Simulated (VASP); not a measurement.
A run of VASP 6.6.1 is set up as follows.

The input INCAR:

```
ALGO = Normal ; EDIFF = 1E-6
ENCUT = 840 ; GGA = PS
GGA_COMPAT = F ; ISIF = 2
ISMEAR = 0 ; LASPH = T
LCHARG = F ; LREAL = F
LWAVE = F ; NBANDS = 18
NELM = 120 ; PREC = Accurate
SIGMA = 0.05
```

Contents of KPOINTS:

```
k-points
0
Gamma
  12 12 12
```

Contents of POSCAR:

```
MgO2
1.0
    1.6689514567      0.9635695728      3.6337380299
   -1.6689514567      0.9635695728      3.6337380299
    0.0000000000     -1.9271391455      3.6337380299
Mg O
1 2
Direct
    0.0000000000      0.0000000000      0.0000000000
    0.4287860000      0.4287860000      0.4287860000
    0.5712140000      0.5712140000      0.5712140000
```

Potentials or basis: VASP PAW PBE potentials, release 64 (Mg_sv, O).

The run is started by

```sh
$ cat potpaw_PBE.64/Mg_sv/POTCAR potpaw_PBE.64/O/POTCAR > POTCAR
$ mpirun -np 1 vasp_std > vasp.out
```

Problem. What does it give for the pressure?

Solution. -15.6 GPa.

Problem. What does it give for the largest force?

Solution. 0.670 eV/Å.

Stress tensor (GPa, compression positive):
```
-12.42   0.00   0.00
  0.00 -12.42   0.00
  0.00   0.00 -21.85
```

Caveat: the cell differs from its parent crystal (strain +0.040 along x and y, +0.040 along z); the stress differs along the axes, from -22 to -12 GPa; the PAW data sets were made with another functional, which shifts forces and pressure a little.

Run time: the PBEsol single point behind this (3 atoms in its input) took 11 min on one MPI rank of AMD EPYC 7R43 (Zen 3). The host was shared, so the time is rough.
